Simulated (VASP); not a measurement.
Input of a VASP 6.6.1 run:

Contents of INCAR:

```
ALGO = Normal
EDIFF = 1E-7
ENCUT = 520
ISIF = 2
ISMEAR = 0
LASPH = T
LCHARG = F
LREAL = F
LWAVE = F
NBANDS = 17
NELM = 100
PREC = Accurate
SIGMA = 0.05
```

The input KPOINTS:

```
k-points
0
Gamma
  10 10 6
```

POSCAR

```
LiHF2
1.0
    2.4860430577     -1.4422541094     -0.2374651971
    2.4860430577      1.4422541094     -0.2374651971
   -2.8576321075      0.0000000000      4.6222088918
Li H F
1 1 2
Direct
    0.0000000000      0.0000000000      0.0000000000
    0.0000000000      0.0000000000      0.5000000000
    0.2663705025      0.1560577464      0.7659016177
    0.9119555925      0.8016428364      0.2410867297
```

Potentials or basis: VASP PAW LDA potentials, release 64 (Li_sv, H, F).

The run is started by

```sh
$ cat potpaw_LDA.64/Li_sv/POTCAR potpaw_LDA.64/H/POTCAR potpaw_LDA.64/F/POTCAR > POTCAR
$ mpirun -np 1 vasp_std > vasp.out
```

(1) Predict the band gap on the k mesh.

(2) Estimate the largest force.

Results:

(1) 7.97 eV, direct.

(2) 1.045 eV/Å.

Caveat: the cell differs from its parent crystal (all F atoms moved +0.225 Å, as atom 3 along Cartesian [1 -1 0]); forces of over 1 eV/Å act on the atoms, so gaps and moduli don't describe the material at rest.

Timing: the LDA single point behind this (4 atoms in its input) took 77 s of wall time on one MPI rank of Intel Xeon Platinum 8488C (Sapphire Rapids). The host was shared with other jobs, which can slow a run.
